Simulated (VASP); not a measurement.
# Ta2PbO3: single point with PBE

Crystal: Ta2PbO3.

```
CELL_PARAMETERS angstrom
2.95561 0.00000 0.00000
-1.47781 2.55963 0.00000
0.00000 0.00000 10.93933
ATOMIC_POSITIONS crystal
Ta 0.66667 0.33333 0.35370
Ta 0.33333 0.66667 0.64630
Pb 0.00000 0.00000 0.00000
O 0.33333 0.66667 0.23569
O 0.66667 0.33333 0.76431
O 0.00000 0.00000 0.50000
```

| Item | Value |
| --- | --- |
| Program | VASP 6.6.1 |
| Task | single point |
| Functional | PBE |
| Potentials or basis | VASP PAW PBE potentials, release 64 (Ta_pv, Pb_d, O) |
| Cutoff | 600 eV |
| k mesh | 6 × 6 × 2 |
| Occupations | gaussian, width 0.2 eV |
| Spin | no spin polarisation |

- Pressure: 0.3 GPa
- Largest force: 0.053 eV/Å
- Band gap on the k mesh: zero (bands 27 and 28 overlap by 0.43 eV)

Forces in eV/Å, atoms in the order of the input:
```
Ta   0.000  0.000 -0.024
Ta   0.000  0.000  0.024
Pb   0.000  0.000  0.000
O    0.000  0.000 -0.053
O    0.000  0.000  0.053
O    0.000  0.000  0.000
```

Stress tensor (GPa, compression positive):
```
0.11 0.00 0.00
0.00 0.11 0.00
0.00 0.00 0.71
```

Levels at points of the mesh, in eV from the Fermi level:
| k point | band 24 | band 25 | band 26 | band 27 | band 28 | band 29 | band 30 | band 31 |
| --- | --- | --- | --- | --- | --- | --- | --- | --- |
| (0.00, 0.00, 0.00) | -4.09 | -1.80 | -1.03 | 0.32 | 0.32 | 0.64 | 0.66 | 0.82 |
| (0.50, 0.00, 0.00) | -4.43 | -3.90 | -2.33 | -1.59 | 1.84 | 2.72 | 3.08 | 3.47 |
| (0.00, 0.00, 0.50) | -4.09 | -2.69 | -0.16 | 0.05 | 0.31 | 0.31 | 0.82 | 0.82 |
| (0.50, 0.00, 0.50) | -4.42 | -4.07 | -2.49 | -1.43 | 1.81 | 2.55 | 3.30 | 3.46 |

It took 53 s on 1 thread of Intel Xeon 8481C, on a shared host, peak memory 0.24 GiB.

Caveat: the k points lie up to 0.41 Å⁻¹ apart; spin-orbit coupling is left out, which moves the levels of the heavy elements.
